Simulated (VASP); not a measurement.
# Al (P6_3/mmc) in VASP: vibrations by perturbation theory with LDA

Aim: the vibrations by perturbation theory of Al with LDA.

Program: VASP 6.6.1. These are calculated values, not measurements. Logs are shortened: lines on timing, memory, paths and dates and some standing lists are left out, and cuts for length are marked.

### Step 1. The cell of the first run

Symmetry: P6_3/mmc, No. 194, hexagonal system. Conventional cell: a = 2.812 Å, b = 2.812 Å, c = 4.867 Å, α = 90.00°, β = 90.00°, γ = 120.00°. Al (site symmetry -6m2) has 12 Al at 2.81 to 2.93 Å within 3.7 Å.

This isn't the form of Al at room conditions, which is fcc.

### Step 2. Vibrations by perturbation theory, LDA

Input file INCAR:

```
  PREC = Accurate
  ENCUT = 500
  EDIFF = 1E-8
  ISMEAR = 1
  SIGMA = 0.1
  LREAL = False
  LASPH = True
  NELM = 120
  ALGO = Normal
  ISIF = 2
  LWAVE = False
  LCHARG = False
  NBANDS = 10
  IBRION = 8
  NSW = 1
  GGA_COMPAT = False
```

Input file KPOINTS:

```
Automatic mesh
0
Gamma
  12 12 6
```

Input file POSCAR:

```
Al
1.0
    2.8124553500      0.0000000000      0.0000000000
   -1.4062276800      2.4356577800      0.0000000000
    0.0000000000      0.0000000000      4.8668500000
Al
2
Direct
    0.6666666667      0.3333333333      0.7500000000
    0.3333333333      0.6666666667      0.2500000000
```

Potentials or basis: VASP PAW LDA potentials, release 64 (Al).

On the command line:

```sh
> cat potpaw_LDA.64/Al/POTCAR > POTCAR
> mpirun -np 1 vasp_std > vasp.out
```

OUTCAR:

```text
PREC = Accurate
   ENCUT = 500
   EDIFF = 1E-8
   ISMEAR = 1
   LREAL = False
   LASPH = True
   NELM = 120
   ISIF = 2
   IBRION = 8
   NSW = 1

 ion  position               nearest neighbor table
   1  0.667  0.333  0.750-   2 2.93   2 2.93   2 2.93   2 2.93   2 2.93   2 2.93
   2  0.333  0.667  0.250-   1 2.93   1 2.93   1 2.93   1 2.93   1 2.93   1 2.93

  LATTYP: Found a hexagonal cell.
 ALAT       =     2.8124553500
 C/A-ratio  =     1.7304630276

  Lattice vectors:

 A1 = (   2.8124553500,   0.0000000000,   0.0000000000)
 A2 = (  -1.4062276800,   2.4356577800,   0.0000000000)
 A3 = (   0.0000000000,   0.0000000000,   4.8668500000)

Analysis of symmetry for initial positions (statically):
=====================================================================
 Subroutine PRICEL returns:
 Original cell was already a primitive cell.

 Routine SETGRP: Setting up the symmetry group for a
 hexagonal supercell.

 Subroutine GETGRP returns: Found 24 space group operations
 (whereof 12 operations were pure point group operations)
 out of a pool of 24 trial point group operations.

The static configuration has the point symmetry D_3d.
 The point group associated with its full space group is D_6h.

Analysis of symmetry for dynamics (positions and initial velocities):
=====================================================================
 Subroutine PRICEL returns:
 Original cell was already a primitive cell.

 Routine SETGRP: Setting up the symmetry group for a
 hexagonal supercell.

 Subroutine GETGRP returns: Found 24 space group operations
 (whereof 12 operations were pure point group operations)
 out of a pool of 24 trial point group operations.

The dynamic configuration has the point symmetry D_3d.
 The point group associated with its full space group is D_6h.

 Subroutine INISYM returns: Found 24 space group operations
 (whereof 12 operations are pure point group operations),
 and found     1 'primitive' translations

----------------------------------------------------------------------------------------

                                     Primitive cell

  volume of cell :      33.3388

  direct lattice vectors                    reciprocal lattice vectors
     2.812455350  0.000000000  0.000000000     0.355561200  0.205283355  0.000000000
    -1.406227680  2.435657780  0.000000000     0.000000000  0.410566709  0.000000000
     0.000000000  0.000000000  4.866850000     0.000000000  0.000000000  0.205471712

  length of vectors
     2.812455350  2.812455352  4.866850000     0.410566710  0.410566709  0.205471712

  position of ions in fractional coordinates (direct lattice)
     0.666666667  0.333333333  0.750000000
     0.333333333  0.666666667  0.250000000

  ion indices of the primitive-cell ions
   primitive index   ion index
                 1           1
                 2           2

----------------------------------------------------------------------------------------

 KPOINTS: Automatic mesh

Automatic generation of k-mesh.
 Grid dimensions read from file:
 generate k-points for:   12   12    6

 Generating k-lattice:

  Cartesian coordinates                     Fractional coordinates (reciprocal lattice)
     0.029630100  0.017106946  0.000000000     0.083333333  0.000000000  0.000000000
     0.000000000  0.034213892  0.000000000     0.000000000  0.083333333  0.000000000
     0.000000000  0.000000000  0.034245285     0.000000000  0.000000000  0.166666667

  Length of vectors
     0.034213892  0.034213892  0.034245285

  Shift w.r.t. Gamma in fractional coordinates (k-lattice)
     0.000000000  0.000000000  0.000000000

 Subroutine IBZKPT returns following result:
 ===========================================

 Found     76 irreducible k-points:

 Following reciprocal coordinates:
            Coordinates               Weight
  0.000000  0.000000  0.000000      1.000000
  0.083333  0.000000  0.000000      6.000000
  0.166667  0.000000  0.000000      6.000000
  0.250000  0.000000  0.000000      6.000000
  0.333333  0.000000  0.000000      6.000000
  0.416667  0.000000  0.000000      6.000000
[... 16 lines left out ...]
  0.250000  0.000000  0.166667     12.000000
  0.333333  0.000000  0.166667     12.000000
 [... further k-points ...]
   k-points           NKPTS =     76   k-points in BZ     NKDIM =     76   number of bands    NBANDS=     10
   number of dos      NEDOS =    301   number of ions     NIONS =      2
[... 27 lines left out ...]
   NELECT =       6.0000    total number of electrons
   NUPDOWN=      -1.0000    fix difference up-down
   EMIN   =  10.00;   EMAX   =-10.00  energy-range for DOS
   EFERMI =   0.00;   METHOD = LEGACY
   ISMEAR =     1;   SIGMA  =   0.10  broadening in eV -4-tet -1-fermi 0-gaus
   EFERMI_NEDOS =   21; number of points for ismear=-14 and -15
   IALGO  =     38    algorithm
   IMIX   =      4    mixing-type and parameters
     AMIX     =   0.40;   BMIX     =  1.00
     AMIX_MAG =   1.60;   BMIX_MAG =  1.00
  volume/ion in A,a.u.               =      16.67       112.49
  Fermi-wavevector in a.u.,A,eV,Ry     =   0.924291  1.746656 11.623640  0.854313
  Thomas-Fermi vector in A             =   2.050021
   LORBIT       =      0    0 simple, 1 ext, 2 COOP (PROOUT), +10 PAW based schemes
   GGA     = CA    functional components
   LHFCALC =     F    Hartree Fock is set to
   AEXX    =    0.0000 exact exchange contribution
   IVDW    =     0    specifies the selected vdW correction
   LEPSILON=     F    determine dielectric tensor
   LRPA    =     F    only Hartree local field effects (RPA)
 non-spin polarized calculation
 Methfessel and Paxton  Order N= 1 SIGMA  =   0.10
  energy-cutoff  :      500.00
  volume of cell :       33.34
 maximum number of plane-waves:       864
 NGX is ok and might be reduce to    24

--------------------------------------- Ionic step        1  -------------------------------------------

 number of electron       6.0000000 magnetization

 Free energy of the ion-electron system (eV)
  ---------------------------------------------------
  ext. energy  EPLUGINS =         0.00000000
  ---------------------------------------------------
  free energy    TOTEN  =        -8.28270464 eV

  energy without entropy =       -8.28296076  energy(sigma->0) =       -8.28279001

 E-fermi :   7.6815     XC(G=0): -10.3057

 val. band max:        7.6685044482   @ k =   0.3333   0.0833   0.5000
 cond. band min:       7.7622594932   @ k =   0.4167   0.0833   0.0000
 fundamental gap:      0.0937550450
 Fermi energy:         7.6814847068

 k-point     1 :       0.0000    0.0000    0.0000
  band No.  band energies     occupation
      1      -3.3498      2.00000
      2       2.6022      2.00000
      3       2.9037      2.00000
      4      18.8117      0.00000
      5      18.9880      0.00000
      6      18.9880      0.00000
      7      19.2858      0.00000
      8      19.2858      0.00000
      9      19.8956      0.00000
     10      22.3286      0.00000
[... 287 lines left out ...]
 k-point    24 :       0.3333    0.0000    0.1667
  band No.  band energies     occupation
      1      -0.4421      2.00000
      2       3.5557      2.00000
      3       7.1471      2.00000
      4       7.9128     -0.00512
      5      11.4022      0.00000
      6      14.5919      0.00000
      7      14.9198      0.00000
      8      16.1886      0.00000
      9      18.1006      0.00000
     10      18.9743      0.00000

 [... further k-points ...]

------------------------ aborting loop because EDIFF is reached ----------------------------------------

  FORCE on cell =-STRESS in cart. coord.  units (eV):
  Direction    XX          YY          ZZ          XY          YZ          ZX
  --------------------------------------------------------------------------------------
  -------------------------------------------------------------------------------------
  Total       -0.4404582     -0.4404582     -1.1417397      0.0000000     -0.0000000      0.0000000
  in kB      -21.1672956    -21.1672956    -54.8690998      0.0000000     -0.0000000      0.0000000
  external PRESSURE =     -32.4012303 kB  Pullay stress =       0.0000000 kB

 VOLUME and BASIS-vectors are now :
 -----------------------------------------------------------------------------
  energy-cutoff  :      500.00
  volume of cell :       33.34
      direct lattice vectors                 reciprocal lattice vectors
     2.812455350  0.000000000  0.000000000     0.355561200  0.205283355  0.000000000
    -1.406227680  2.435657780  0.000000000     0.000000000  0.410566709  0.000000000
     0.000000000  0.000000000  4.866850000     0.000000000  0.000000000  0.205471712

 POSITION                                       TOTAL-FORCE (eV/Angst)
 -----------------------------------------------------------------------------------
      1.40623      0.81189      3.65014        -0.000000      0.000000      0.000000
     -0.00000      1.62377      1.21671         0.000000     -0.000000      0.000000
 -----------------------------------------------------------------------------------
    total drift:                               -0.000000      0.000000     -0.000000

  FREE ENERGIE OF THE ION-ELECTRON SYSTEM (eV)
  ---------------------------------------------------
  free  energy   TOTEN  =        -8.2827046431 eV

  energy  without entropy=       -8.2829607574  energy(sigma->0) =       -8.28279001

[... ionic steps 2 to 3 ...]

--------------------------------------- Ionic step        4  -------------------------------------------

------------------------ aborting loop because EDIFF is reached ----------------------------------------

[... ionic steps 5 to 5 ...]

--------------------------------------- Ionic step        6  -------------------------------------------

 Free energy of the ion-electron system (eV)
  ---------------------------------------------------
  ---------------------------------------------------
  free energy    TOTEN  =        -0.01265885 eV

  energy without entropy =       -0.01265885

------------------------ aborting loop because EDIFF is reached ----------------------------------------

 INTERNAL STRAIN TENSOR  FOR ION    1  DIRECTION 3   (eV/Angst):
 -----------------------------------------------------------------------------
    -0.00602  0.00000 -0.00000
     0.00000 -0.00602  0.00000
    -0.00000  0.00000  0.01068

 INTERNAL STRAIN TENSOR FOR ION    2 for displacements in x,y,z  (eV/Angst):
          X           Y           Z          XY          YZ          ZX
  --------------------------------------------------------------------------------
  x    -0.00000     0.00000     0.00000     0.04095     0.00000     0.00000
  y     0.04095    -0.04095     0.00000     0.00000     0.00000     0.00000
  z    -0.00000     0.00000    -0.00000     0.00000     0.00000     0.00000

 SECOND DERIVATIVES (NOT SYMMETRIZED)
 ------------------------------------
               1X          1Y          1Z          2X          2Y          2Z
  1X    -0.711556    0.000000    0.000000    0.711556   -0.000000    0.000000
  1Y     0.000000   -0.711556    0.000000   -0.000000    0.711556    0.000000
  1Z     0.000000    0.000000   -1.352192    0.000000   -0.000000    1.352192
  2X     0.711556   -0.000000    0.000000   -0.711556    0.000000    0.000000
  2Y    -0.000000    0.711556    0.000000    0.000000   -0.711556    0.000000
  2Z     0.000000   -0.000000    1.352192    0.000000    0.000000   -1.352192

 Eigenvectors and eigenvalues of the dynamical matrix
 ----------------------------------------------------

   1 f  =    4.949439 THz    31.098241 2PiTHz  165.095508 cm-1    20.469225 meV
             X         Y         Z           dx          dy          dz
      1.406228  0.811886  3.650138     0.000000    0.000000   -0.707107
     -0.000000  1.623772  1.216713     0.000000    0.000000    0.707107
[... 11 lines left out ...]
   4 f  =    0.000000 THz     0.000000 2PiTHz    0.000000 cm-1     0.000000 meV
             X         Y         Z           dx          dy          dz
      1.406228  0.811886  3.650138     0.000000   -0.000000    0.707107
     -0.000000  1.623772  1.216713     0.000000    0.000000    0.707107

   5 f/i=    0.000000 THz     0.000000 2PiTHz    0.000001 cm-1     0.000000 meV
             X         Y         Z           dx          dy          dz
      1.406228  0.811886  3.650138    -0.655216    0.265880    0.000000
     -0.000000  1.623772  1.216713    -0.655216    0.265880    0.000000

   6 f/i=    0.000000 THz     0.000000 2PiTHz    0.000003 cm-1     0.000000 meV
             X         Y         Z           dx          dy          dz
      1.406228  0.811886  3.650138    -0.265880   -0.655216   -0.000000
     -0.000000  1.623772  1.216713    -0.265880   -0.655216    0.000000

--------------------------------------------------------------------------------------------------------

 ELASTIC MODULI CONTR FROM IONIC RELAXATION (kBar)
 Direction    XX          YY          ZZ          XY          YZ          ZX
 --------------------------------------------------------------------------------
 XX          -0.1133      0.1133     -0.0000      0.0000      0.0000      0.0000
 YY           0.1133     -0.1133      0.0000      0.0000     -0.0000     -0.0000
 ZZ          -0.0000      0.0000     -0.0000     -0.0000      0.0000      0.0000
 XY           0.0000      0.0000     -0.0000     -0.1133      0.0000      0.0000
 YZ           0.0000     -0.0000      0.0000      0.0000     -0.0000     -0.0000
 ZX           0.0000     -0.0000      0.0000      0.0000     -0.0000     -0.0000
 --------------------------------------------------------------------------------
```

Wall time 88 s (1 thread of Intel Xeon 8481C, shared host); peak memory 0.28 GiB.

What came out:

| Item | Value |
| --- | --- |
| Highest phonon frequency at Γ | 165 cm⁻¹ |

Phonon frequencies in cm⁻¹ (negative: imaginary):
| q point | frequencies |
| --- | --- |
| (0.000, 0.000, 0.000) | 0 0 0 120 120 165 |

Caveat: the cell stands under pressure or tension, which shifts response properties.
